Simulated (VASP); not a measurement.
Here is a VASP 6.6.1 calculation.

File INCAR:

```
SYSTEM = CrGe4Mo
PREC = Accurate
ENCUT = 600
EDIFF = 1E-7
ISMEAR = 0
SIGMA = 0.1
LREAL = .FALSE.
LASPH = .TRUE.
NELM = 100
ALGO = Fast
ISIF = 3
LWAVE = .FALSE.
LCHARG = .FALSE.
GGA = PE
IBRION = 2
NSW = 100
EDIFFG = -0.01
```

The input KPOINTS:

```
Automatic mesh
0
G
  12 12 6
  0 0 0
```

Contents of POSCAR:

```
CrGe4Mo
1.0
    3.2902351000      0.0000000000      0.0000000000
    0.0000000000      3.2902351000      0.0000000000
    0.0000000000      0.0000000000      8.1700603000
Cr Ge Mo
1 4 1
Direct
    0.0000000000      0.0000000000      0.0000000000
    0.0000000000      0.0000000000      0.6661190000
    0.5000000000      0.5000000000      0.1562800000
    0.0000000000      0.0000000000      0.3338810000
    0.5000000000      0.5000000000      0.8437200000
    0.5000000000      0.5000000000      0.5000000000
```

Potentials or basis: VASP PAW PBE potentials, release 64 (Cr_pv, Ge_d, Mo_sv).

Launch:

```bash
$ cat potpaw_PBE.64/Cr_pv/POTCAR potpaw_PBE.64/Ge_d/POTCAR potpaw_PBE.64/Mo_sv/POTCAR > POTCAR
$ mpirun -np 1 vasp_std > vasp.out
```

Estimate the relaxed volume.

14.76 Å³/atom.

Predict the space group after relaxing (to 0.1 Å).

P4/mmm (No. 123).

Predict the relaxed cell.

a = 3.292 Å, b = 3.292 Å, c = 8.174 Å, α = 90.00°, β = 90.00°, γ = 90.00°.

Estimate the band gap on the k mesh.

zero (bands 41 and 42 overlap by 0.75 eV).

Final structure:
```
Cr Ge Mo
1.0
     3.29155    0.00000    0.00000
     0.00000    3.29155    0.00000
     0.00000    0.00000    8.17379
Cr Ge Mo
1 4 1
Cartesian
  0.0000 0.0000 0.0000
  0.0000 0.0000 5.4451
  1.6458 1.6458 1.2772
  3.2915 0.0000 2.7287
  1.6458 1.6458 6.8966
  1.6458 1.6458 4.0869
```

Caveat: the run has no spin polarisation. Spin polarisation is off, so any magnetic state and its effect on volume and gap are missing.

Run time: the PBE cell relaxation behind this (6 atoms in its input) took 50 min of wall time on one MPI rank of virtual AMD Turin. The host was shared with other jobs.
